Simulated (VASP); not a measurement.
Here is a VASP 6.6.1 calculation.

The input INCAR:

```
SYSTEM = Ge
ALGO     = Normal         ! electronic algorithm
EDIFF    = 1E-6           ! SCF threshold, eV
ENCUT    = 520            ! plane-wave cutoff, eV
GGA      = PE             ! functional
ISIF     = 2              ! what is computed and relaxed
ISMEAR   = -1             ! smearing method
LASPH    = .TRUE.         ! aspherical terms in the spheres
LCHARG   = .FALSE.        ! write CHGCAR
LREAL    = .FALSE.        ! projectors in reciprocal space
LWAVE    = .FALSE.        ! write WAVECAR
NBANDS   = 13             ! bands
NELM     = 100            ! most SCF steps
PREC     = Accurate       ! precision mode
SIGMA    = 0.05           ! smearing width, eV
```

Contents of KPOINTS:

```
k-points
0
G
  13 13 13
  0 0 0
```

File POSCAR:

```
Ge
1.0
    2.6938715413      0.0000000000      0.0000000000
    0.0000000000      2.6938715413      0.0000000000
    0.0000000000      0.0000000000      2.6938715413
Ge
1
Direct
    0.0000000000      0.0000000000      0.0000000000
```

Potentials or basis: VASP PAW PBE potentials, release 64 (Ge_d).

The run is started by

```console
$ cat potpaw_PBE.64/Ge_d/POTCAR > POTCAR
$ mpirun -np 1 vasp_std > vasp.out
```

Q: Predict the band gap on the k mesh.

A: Zero (band 7 reaches 12.80 eV, above the bottom of band 8 at 3.82 eV).

Q: Estimate the pressure.

A: 1.3 GPa.

Cost: the PBE single point behind this took 22 s on one MPI rank of Intel Xeon 8259CL. The host was shared with other jobs.
